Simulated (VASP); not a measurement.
# As (Pm-3m) in VASP: a series of runs

As is run at these levels: PBE, PBEsol, r2SCAN; tasks: electric field gradients.

Everything below comes from runs of VASP 6.6.1. Logs are shortened: lines on timing, memory, paths and dates and some standing lists are left out, and cuts for length are marked.

## (1) The cell of the first run

It takes space group Pm-3m (No. 221, cubic). The conventional cell has a = 2.783 Å, b = 2.783 Å, c = 2.783 Å, α = 90.00°, β = 90.00°, γ = 90.00°. Within 3.7 Å of As (site symmetry m-3m) lie 6 As at 2.78 Å.

## (2) Electric field gradients, PBE (volume scaled by 1.06)

Input file INCAR:

```
SYSTEM = As
PREC = Accurate
ENCUT = 520
EDIFF = 1E-8
ISMEAR = -1
SIGMA = 0.03
LREAL = .False.
LASPH = .True.
NELM = 100
ALGO = Normal
ISIF = 2
LWAVE = .False.
LCHARG = .False.
GGA = PE
LEFG = .True.
NBANDS = 8
```

Input file KPOINTS:

```
regular mesh
0
Gamma
  13 13 13
  0 0 0
```

Input file POSCAR:

```
As
1.0
    2.7828308689      0.0000000000      0.0000000000
    0.0000000000      2.7828308689      0.0000000000
    0.0000000000      0.0000000000      2.7828308689
As
1
Direct
    0.0000000000      0.0000000000      0.0000000000
```

Potentials or basis: VASP PAW PBE potentials, release 64 (As).

Run with:

```console
$ cat potpaw_PBE.64/As/POTCAR > POTCAR
$ mpirun -np 1 vasp_std > vasp.out
```

OUTCAR:

```text
SYSTEM = As
   PREC = Accurate
   ENCUT = 520
   EDIFF = 1E-8
   ISMEAR = -1
   LREAL = .False.
   LASPH = .True.
   NELM = 100
   ISIF = 2
   GGA = PE

 ion  position               nearest neighbor table
   1  0.000  0.000  0.000-

  LATTYP: Found a simple cubic cell.
 ALAT       =     2.7828308689

  Lattice vectors:

 A1 = (   2.7828308689,   0.0000000000,   0.0000000000)
 A2 = (   0.0000000000,   2.7828308689,   0.0000000000)
 A3 = (   0.0000000000,   0.0000000000,   2.7828308689)

Analysis of symmetry for initial positions (statically):
=====================================================================
 Subroutine PRICEL returns:
 Original cell was already a primitive cell.

 Routine SETGRP: Setting up the symmetry group for a
 simple cubic supercell.

 Subroutine GETGRP returns: Found 48 space group operations
 (whereof 48 operations were pure point group operations)
 out of a pool of 48 trial point group operations.

The static configuration has the point symmetry O_h .

Analysis of symmetry for dynamics (positions and initial velocities):
=====================================================================
 Subroutine PRICEL returns:
 Original cell was already a primitive cell.

 Routine SETGRP: Setting up the symmetry group for a
 simple cubic supercell.

 Subroutine GETGRP returns: Found 48 space group operations
 (whereof 48 operations were pure point group operations)
 out of a pool of 48 trial point group operations.

The dynamic configuration has the point symmetry O_h .

 Subroutine INISYM returns: Found 48 space group operations
 (whereof 48 operations are pure point group operations),
 and found     1 'primitive' translations

----------------------------------------------------------------------------------------

                                     Primitive cell

  volume of cell :      21.5507

  direct lattice vectors                    reciprocal lattice vectors
     2.782830869  0.000000000  0.000000000     0.359346309  0.000000000  0.000000000
     0.000000000  2.782830869  0.000000000     0.000000000  0.359346309  0.000000000
     0.000000000  0.000000000  2.782830869     0.000000000  0.000000000  0.359346309

  length of vectors
     2.782830869  2.782830869  2.782830869     0.359346309  0.359346309  0.359346309

  position of ions in fractional coordinates (direct lattice)
     0.000000000  0.000000000  0.000000000

  ion indices of the primitive-cell ions
   primitive index   ion index
                 1           1

----------------------------------------------------------------------------------------

 KPOINTS: regular mesh

Automatic generation of k-mesh.
 Grid dimensions read from file:
 generate k-points for:   13   13   13

 Generating k-lattice:

  Cartesian coordinates                     Fractional coordinates (reciprocal lattice)
     0.027642024  0.000000000  0.000000000     0.076923077  0.000000000  0.000000000
     0.000000000  0.027642024  0.000000000     0.000000000  0.076923077  0.000000000
     0.000000000  0.000000000  0.027642024     0.000000000  0.000000000  0.076923077

  Length of vectors
     0.027642024  0.027642024  0.027642024

  Shift w.r.t. Gamma in fractional coordinates (k-lattice)
     0.000000000  0.000000000  0.000000000

 Subroutine IBZKPT returns following result:
 ===========================================

 Found     84 irreducible k-points:

 Following reciprocal coordinates:
            Coordinates               Weight
  0.000000  0.000000  0.000000      1.000000
  0.076923  0.000000  0.000000      6.000000
  0.153846  0.000000  0.000000      6.000000
  0.230769  0.000000  0.000000      6.000000
  0.307692  0.000000  0.000000      6.000000
  0.384615  0.000000  0.000000      6.000000
[... 16 lines left out ...]
  0.307692  0.307692  0.000000     12.000000
  0.384615  0.307692  0.000000     24.000000
 [... further k-points ...]
   k-points           NKPTS =     84   k-points in BZ     NKDIM =     84   number of bands    NBANDS=      8
   number of dos      NEDOS =    301   number of ions     NIONS =      1
   total plane-waves  NPLWV =  13824
   dimension x,y,z NGX =    24 NGY =   24 NGZ =   24
   dimension x,y,z NGXF=    48 NGYF=   48 NGZF=   48
   ions per type =               1
   NGX,Y,Z   is equivalent  to a cutoff of  14.34, 14.34, 14.34 a.u.
   NGXF,Y,Z  is equivalent  to a cutoff of  28.68, 28.68, 28.68 a.u.
 SYSTEM =  As
   PREC   = accura    normal or accurate (medium, high low for compatibility)
   ISTART =      0    job   : 0-new  1-cont  2-samecut
   ICHARG =      2    charge: 1-file 2-atom 10-const
   ISPIN  =      1    spin polarized calculation?
   LNONCOLLINEAR =      F non collinear calculations
   LSORBIT =      F    spin-orbit coupling
   LASPH  =      T    aspherical Exc in radial PAW
   ENCUT  =  520.0 eV  38.22 Ry    6.18 a.u.   5.17  5.17  5.17*2*pi/ulx,y,z
   NELM   =    100;   NELMIN=  2; NELMDL= -5     # of ELM steps
   EDIFF  = 0.1E-07   stopping-criterion for ELM
   LREAL  =      F    real-space projection
   EDIFFG = 0.1E-06   stopping-criterion for IOM
   NSW    =      0    number of steps for IOM
   IBRION =     -1    ionic relax: 0-MD 1-quasi-New 2-CG
   NFREE  =      0    steps in history (QN), initial steepest desc. (CG)
   ISIF   =      2    stress and relaxation
   ISYM   =      2    0-nonsym 1-usesym 2-fastsym
   POTIM  = 0.5000    time-step for ionic-motion
   TEBEG  =    0.0;   TEEND  =   0.0 temperature during run
   PSTRESS=    0.0 pullay stress
   NELECT =       5.0000    total number of electrons
   NUPDOWN=      -1.0000    fix difference up-down
   EMIN   =  10.00;   EMAX   =-10.00  energy-range for DOS
   EFERMI =   0.00;   METHOD = LEGACY
   ISMEAR =    -1;   SIGMA  =   0.03  broadening in eV -4-tet -1-fermi 0-gaus
   EFERMI_NEDOS =   21; number of points for ismear=-14 and -15
   IALGO  =     38    algorithm
   IMIX   =      4    mixing-type and parameters
     AMIX     =   0.40;   BMIX     =  1.00
     AMIX_MAG =   1.60;   BMIX_MAG =  1.00
  volume/ion in A,a.u.               =      21.55       145.43
  Fermi-wavevector in a.u.,A,eV,Ry     =   1.005954  1.900977 13.768320  1.011943
  Thomas-Fermi vector in A             =   2.138666
   LORBIT       =      0    0 simple, 1 ext, 2 COOP (PROOUT), +10 PAW based schemes
   GGA     = PE    functional components
   LHFCALC =     F    Hartree Fock is set to
   AEXX    =    0.0000 exact exchange contribution
   IVDW    =     0    specifies the selected vdW correction
   LEPSILON=     F    determine dielectric tensor
   LRPA    =     F    only Hartree local field effects (RPA)
 non-spin polarized calculation
  energy-cutoff  :      520.00
  volume of cell :       21.55
 maximum number of plane-waves:       591
 NGX is ok and might be reduce to    24
   NGX = 11   NGY = 11   NGZ = 11

 number of electron       4.9999999 magnetization

 Free energy of the ion-electron system (eV)
  ---------------------------------------------------
  ext. energy  EPLUGINS =         0.00000000
  ---------------------------------------------------
  free energy    TOTEN  =        -4.55873768 eV

  energy without entropy =       -4.55748075  energy(sigma->0) =       -4.55810922

 E-fermi :   5.0664     XC(G=0): -10.0607

 val. band max:        5.0437432693   @ k =   0.3077   0.2308   0.1538
 cond. band min:       5.0961496010   @ k =   0.3846   0.3077   0.3077
 fundamental gap:      0.0524063317
 Fermi energy:         5.0664470628

 k-point     1 :       0.0000    0.0000    0.0000
  band No.  band energies     occupation
      1      -9.2539      2.00000
      2       8.8058      0.00000
      3       8.8058      0.00000
      4       8.8058      0.00000
      5      13.4030      0.00000
      6      13.4030      0.00000
      7      14.7960      0.00000
      8      28.8067      0.00000

 k-point     2 :       0.0769    0.0000    0.0000
  band No.  band energies     occupation
      1      -9.1540      2.00000
      2       7.5914      0.00000
      3       8.8919      0.00000
      4       8.8919      0.00000
      5      13.4947      0.00000
      6      14.1517      0.00000
      7      15.5397      0.00000
      8      27.2241      0.00000
[... 221 lines left out ...]
 k-point    23 :       0.3077    0.3077    0.0000
  band No.  band energies     occupation
      1      -6.2542      2.00000
      2       2.5690      2.00000
      3       2.9623      2.00000
      4      11.1700      0.00000
      5      12.5997      0.00000
      6      17.1450      0.00000
      7      22.4037      0.00000
      8      23.0715      0.00000

 k-point    24 :       0.3846    0.3077    0.0000
  band No.  band energies     occupation
      1      -5.5673      2.00000
      2       1.1865      2.00000
      3       3.3640      2.00000
      4      11.1946      0.00000
      5      11.6122      0.00000
      6      17.9181      0.00000
      7      21.4486      0.00000
      8      22.6703      0.00000

 [... further k-points ...]

------------------------ aborting loop because EDIFF is reached ----------------------------------------

  FORCE on cell =-STRESS in cart. coord.  units (eV):
  Direction    XX          YY          ZZ          XY          YZ          ZX
  --------------------------------------------------------------------------------------
  -------------------------------------------------------------------------------------
  Total       -0.5354001     -0.5354001     -0.5354001     -0.0000000     -0.0000000     -0.0000000
  in kB      -39.8041702    -39.8041702    -39.8041702     -0.0000000     -0.0000000     -0.0000000
  external PRESSURE =     -39.8041702 kB  Pullay stress =       0.0000000 kB

 VOLUME and BASIS-vectors are now :
 -----------------------------------------------------------------------------
  energy-cutoff  :      520.00
  volume of cell :       21.55
      direct lattice vectors                 reciprocal lattice vectors
     2.782830869  0.000000000  0.000000000     0.359346309  0.000000000  0.000000000
     0.000000000  2.782830869  0.000000000     0.000000000  0.359346309  0.000000000
     0.000000000  0.000000000  2.782830869     0.000000000  0.000000000  0.359346309

 POSITION                                       TOTAL-FORCE (eV/Angst)
 -----------------------------------------------------------------------------------
      0.00000      0.00000      0.00000         0.000000      0.000000      0.000000
 -----------------------------------------------------------------------------------
    total drift:                                0.000000      0.000000     -0.000000

  FREE ENERGIE OF THE ION-ELECTRON SYSTEM (eV)
  ---------------------------------------------------
  free  energy   TOTEN  =        -4.5587376849 eV

  energy  without entropy=       -4.5574807475  energy(sigma->0) =       -4.55810922

 Electric field gradients (V/A^2)
---------------------------------------------------------------------
 ion       V_xx      V_yy      V_zz      V_xy      V_xz      V_yz
---------------------------------------------------------------------
   1       0.000     0.000     0.000    -0.000     0.000     0.000
---------------------------------------------------------------------

 Electric field gradients after diagonalization (V/A^2)
 (convention: |V_zz| > |V_xx| > |V_yy|)
----------------------------------------------------------------------
 ion       V_xx      V_yy      V_zz     asymmetry (V_yy - V_xx)/ V_zz
----------------------------------------------------------------------
   1       0.000     0.000     0.000      -0.049
----------------------------------------------------------------------

           NMR quadrupolar parameters

 Cq : quadrupolar parameter    Cq=e*Q*V_zz/h
 eta: asymmetry parameters     (V_yy - V_xx)/ V_zz
 Q  : nuclear electric quadrupole moment in mb (millibarn)
----------------------------------------------------------------------
 ion       Cq(MHz)       eta       Q (mb)
----------------------------------------------------------------------
   1       0.000      -0.049       1.000
----------------------------------------------------------------------
```

Wall time 12 s (1 thread of AMD EPYC 7R43 (Zen 3), shared host); peak memory 0.11 GiB.

Results:

```
Free energy : -4.5587 eV
Pressure    : -4.0 GPa
```

Levels at points of the mesh, in eV from the Fermi level:
```
           k point  band 1  band 2  band 3  band 4  band 5  band 6
(0.00, 0.00, 0.00)  -14.32    3.74    3.74    3.74    8.34    8.34
```

Caveat: without QUAD_EFG the Cq values of the log hold for a quadrupole moment of 1 mb, not for the nuclei.

(Continued in part 2 of 2.)
